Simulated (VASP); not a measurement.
Input of a VASP 6.6.1 run:

INCAR

```
PREC = Accurate
ENCUT = 500
EDIFF = 1E-7
ISMEAR = -1
SIGMA = 0.1
LREAL = False
LASPH = True
NELM = 120
ALGO = Normal
ISIF = 3
LWAVE = False
LCHARG = False
GGA = PS
IBRION = 2
NSW = 60
EDIFFG = -0.01
GGA_COMPAT = False
NELMIN = 4
```

KPOINTS

```
regular mesh
0
Gamma
  7 7 7
```

File POSCAR:

```
CaSiAu
1.0
    4.3275940000      0.0000000000      0.0000000000
   -2.1637970000      3.7478060000      0.0000000000
    0.0000000000      0.0000000000      3.9424950000
Ca Si Au
1 1 1
Direct
    0.3333333333      0.6666666667      0.0000000000
    0.0000000000      0.0000000000      0.5000000000
    0.6666666667      0.3333333333      0.5000000000
```

Potentials or basis: VASP PAW PBE potentials, release 64 (Ca_sv, Si, Au).

The run is started by

```console
$ cat potpaw_PBE.64/Ca_sv/POTCAR potpaw_PBE.64/Si/POTCAR potpaw_PBE.64/Au/POTCAR > POTCAR
$ mpirun -np 1 vasp_std > vasp.out
```

(1) Estimate the relaxed cell.

(2) Estimate the relaxed volume.

Answers

(1) a = 4.319 Å, b = 4.319 Å, c = 3.825 Å, α = 90.00°, β = 90.00°, γ = 120.00°.

(2) 20.59 Å³/atom.

Caveat: the PAW data sets were made with another functional, which shifts forces and pressure a little.

Run time: the PBEsol cell relaxation behind this (3 atoms in its input) needed 3.8 min of wall time on one MPI rank of Intel Xeon 8259CL. The host was shared with other jobs.
